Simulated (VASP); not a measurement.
A run of VASP 6.6.1 is set up as follows.

The input INCAR:

```
ALGO     = Normal         # electronic algorithm
DIPOL    = 0.5 0.5 0.654
EDIFF    = 1E-7           # SCF threshold, eV
ENCUT    = 520            # plane-wave cutoff, eV
GGA      = PE             # functional
IDIPOL   = 3            
ISIF     = 2              # what is computed and relaxed
ISMEAR   = 0              # smearing method
IVDW     = 12             # dispersion correction
LASPH    = T              # aspherical terms in the spheres
LCHARG   = T              # write CHGCAR
LDIPOL   = T            
LELF     = T              # ELF
LREAL    = F              # projectors in reciprocal space
LVACPOTAV= T            
LVHAR    = T            
LWAVE    = F              # write WAVECAR
NBANDS   = 16             # bands
NELM     = 100            # most SCF steps
PREC     = Accurate       # precision mode
SIGMA    = 0.05           # smearing width, eV
```

The input KPOINTS:

```
k-points
0
Gamma
  3 2 1
```

File POSCAR:

```
CF2
1.0
    5.8226178771      0.0000000000      0.0000000000
    0.0000000000      7.6192383024      0.0000000000
    0.0000000000      0.0000000000     28.6709630303
C F
1 2
Direct
    0.8003865864      0.6806898366      0.6461808319
    0.6984485269      0.6361751228      0.6854088560
    0.6903537348      0.8233082622      0.6315119185
```

Potentials or basis: VASP PAW PBE potentials, release 64 (C, F).

Command:

```console
$ cat potpaw_PBE.64/C/POTCAR potpaw_PBE.64/F/POTCAR > POTCAR
$ mpirun -np 1 vasp_std > vasp.out
```

Task: Predict the largest force.

Result: 0.547 eV/Å.

Task: Estimate the ionisation potential of the upper face.

Result: 7.28 eV.

Task: What does it give for the dispersion energy per atom?

Result: -0.007 eV.

Forces on the atoms (eV/Å):
```
C    0.334  0.024 -0.433
F   -0.265  0.008  0.316
F   -0.069 -0.032  0.117
```

The PBE+D3(BJ) single point behind this (3 atoms in its input) took 6.3 min on one MPI rank of AMD EPYC 7R43 (Zen 3). The host was shared with other jobs.
